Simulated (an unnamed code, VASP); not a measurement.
MoS2: VASP beside the unnamed code

```
Mo S
1.0
     1.57621    0.91003    6.10285
    -1.57621    0.91003    6.10285
     0.00000   -1.82005    6.10285
Mo S
1 2
Direct
  0.00000 0.00000 0.00000
  0.74840 0.74840 0.74840
  0.58490 0.58490 0.58490
```

Change from the starting cell: volume scaled by 0.99, crystal datasets.

Alike in both runs: task electric field gradients; functional LDA; k mesh 15 × 15 × 15; occupations fermi-dirac, width 0.05 eV; no spin polarisation.

|  | VASP | unnamed code |
| --- | --- | --- |
| version | VASP 6.6.1 | unnamed code |
| potentials or method | VASP PAW LDA potentials, release 64 (Mo_sv, S), cutoff 520 eV | all-electron PAW with datasets made for the crystal, scalar-relativistic |

|  | VASP | unnamed code | unnamed code less VASP |
| --- | --- | --- | --- |
| pressure (GPa) | 3.2 | 3.2 | -0.05 |
| traceless stress, the component that is largest in VASP (GPa) | 4.93 | 4.98 | +0.044 |
| rms of the force components (eV/Å) | 0.483 | 0.479 | -0.0037 |
| size of Vzz on the site where it differs most (V/Å²) | 97.7 | 94.3 | -3.33 |

LDA's correlation is that of Perdew and Zunger in VASP and of Perdew and Wang (1992) in the unnamed code. Atom by atom the forces differ by 0.004 eV/Å (rms over components). The unnamed code ran all-electron here, and VASP with PAW potentials.

Run times:

|  | VASP | unnamed code |
| --- | --- | --- |
| wall time | not given | 87 s |
| run on | 1 core | 1 thread |
| processor | Intel Xeon Platinum 8488C (Sapphire Rapids) | Intel Xeon Platinum 8488C (Sapphire Rapids) |
| launch command | `mpirun -np 1 vasp_std > vasp.out` | `dft run input.yaml --threads 1 --pin off --max-ram 4096MiB --backend cpu --events-out ev --progress --plain --runs-dir out` |

Each time is that of a single run on a shared host, so it is rough. A time includes anything else that the run computed. The unnamed code was a development build. These times show the scale of the cost.
